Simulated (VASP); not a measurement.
A run of VASP 6.6.1 is set up as follows.

Contents of INCAR:

```
SYSTEM = Na2Te2H
PREC = Accurate
ENCUT = 500
EDIFF = 1E-6
ISMEAR = 0
SIGMA = 0.2
LREAL = .FALSE.
LASPH = .TRUE.
NELM = 120
ALGO = Normal
ISIF = 2
LWAVE = .FALSE.
LCHARG = .FALSE.
GGA = PE
NBANDS = 22
GGA_COMPAT = .FALSE.
```

Contents of KPOINTS:

```
regular mesh
0
G
  4 4 4
  0 0 0
```

POSCAR

```
Na2Te2H
1.0
   -2.2008853608      3.1377126308      4.6260852870
    2.2008853608     -3.1377126308      4.6260852870
    2.2008853608      3.1377126308     -4.6260852870
Na Te H
2 2 1
Direct
    0.3032133972      0.8032133972      0.5000000000
    0.6967866028      0.1967866028      0.5000000000
    0.7574174093      0.5000000000      0.2574174093
    0.2425825907      0.5000000000      0.7425825907
    0.0000000000      0.0000000000      0.0000000000
```

Potentials or basis: VASP PAW PBE potentials, release 64 (Na_pv, Te, H).

Launch:

```bash
$ cat potpaw_PBE.64/Na_pv/POTCAR potpaw_PBE.64/Te/POTCAR potpaw_PBE.64/H/POTCAR > POTCAR
$ mpirun -np 1 vasp_std > vasp.out
```

Q: What does it give for the pressure?

A: 0.0 GPa.

Q: Estimate the band gap on the k mesh.

A: Zero (an odd number of electrons rules out a gap without spin polarisation).

Q: Estimate the largest force.

A: 0.010 eV/Å.

Forces on the atoms (eV/Å):
```
Na   0.000  0.000  0.009
Na   0.000  0.000 -0.009
Te   0.000 -0.010  0.000
Te   0.000  0.010  0.000
H    0.000  0.000  0.000
```

Caveat: the k points lie up to 0.40 Å⁻¹ apart, too coarse for converged energies and pressures of a metal; spin-orbit coupling is left out, which moves the levels of the heavy elements; an odd number of electrons without spin polarisation forces a metal; a magnetic or distorted state may lie lower.

Run time: the PBE single point behind this (5 atoms in its input) took 56 s on one MPI rank of Intel Xeon 8481C. The host was shared with other jobs.
